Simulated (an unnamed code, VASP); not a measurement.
## Two plane-wave programs on MgO

Contents of INCAR:

```
SYSTEM = MgO
PREC = Accurate
ENCUT = 750
EDIFF = 1E-7
ISMEAR = 0
SIGMA = 0.1
LREAL = .FALSE.
LASPH = .TRUE.
NELM = 120
ALGO = Normal
ISIF = 3
LWAVE = .FALSE.
LCHARG = .FALSE.
GGA = PE
IBRION = 2
NSW = 90
EDIFFG = -0.04
GGA_COMPAT = .FALSE.
NELMIN = 4
```

Contents of KPOINTS:

```
Automatic mesh
0
G
  6 6 6
  0 0 0
```

File POSCAR:

```
MgO
1.0
    0.0000000000      3.5539112877      2.9547124076
    2.0379140627      0.0000000000      2.9547124076
    2.0379140627      3.5539112877      0.0000000000
Mg O
2 2
Direct
    0.2079371506      0.7079371506      0.2920628494
    0.7079371506      0.2079371506      0.7920628494
    0.1666666667      0.5000000000      0.8333333333
    0.5000000000      0.1666666667      0.5000000000
```

Input for the unnamed code:

```yaml
crystal:
  lattice:
    - [0.0, 3.5539112877, 2.9547124076]
    - [2.0379140627, 0.0, 2.9547124076]
    - [2.0379140627, 3.5539112877, 0.0]
  atoms:
    - { symbol: Mg, position: [0.2079371506, 0.7079371506, 0.2920628494] }
    - { symbol: Mg, position: [0.7079371506, 0.2079371506, 0.7920628494] }
    - { symbol: O, position: [0.1666666667, 0.5, 0.8333333333] }
    - { symbol: O, position: [0.5, 0.1666666667, 0.5] }
basis:
  ecutwfc: 420
kpoints:
  mp_grid: { grid: [6, 6, 6] }
hamiltonian:
  xc: pbe
scf:
  occupations: { method: gaussian, width: 0.1 }
  lower_state_search: "off"
output:
  forces: true
  stress: true
  eigenvalues: true
relax:
  adjacent_minimum: "off"
  f_tol: 0.04
  max_steps: 70
  cell: { stress_tol: 0.4 }
```

Alike in both runs: task relaxation of cell and atoms; functional PBE; k mesh 6 × 6 × 6; occupations gaussian, width 0.1 eV; no spin polarisation.

```csv
,VASP,unnamed code
version,VASP 6.6.1,unnamed code
potentials or method,"VASP PAW PBE potentials, release 64 (Mg_sv, O), cutoff 750 eV","scalar-relativistic, plane waves, PAW"
valence electrons in the cell,32,32
```

```tsv
	VASP	unnamed code	unnamed code less VASP
gap on the k mesh at the Fermi level, each at its own relaxed structure (eV)	1.78	2.12	+0.346
relaxed volume (Å³/atom)	14.19	18.15	+3.958
relaxed length of the cell vector where the two differ most in proportion (Å)	4.560	5.347	+0.7870
```

One of these differences is far larger than is usual between the two programs; its cause wasn't traced.

Noted on VASP's run: the volume moved by over 15 %.

Time and hardware:

|  | unnamed code | VASP |
| --- | --- | --- |
| wall time | 185 s | not given |
| run on | 1 thread | 1 core |
| processor | Intel Xeon Platinum 8259CL (Skylake/Cascade Lake) | Intel Xeon 6975P-C (Granite Rapids) |
| launch command | `dft run input.yaml --threads 1 --pin off --max-ram 2560MiB --backend cpu --events-out ev --progress --plain --runs-dir out` | `mpirun -np 1 vasp_std > vasp.out` |

Each run was timed once on a host shared with other jobs, which can slow it. The unnamed code's time covers its whole relaxation, of 27 steps. The unnamed code was a development build. These times show the scale of the cost.
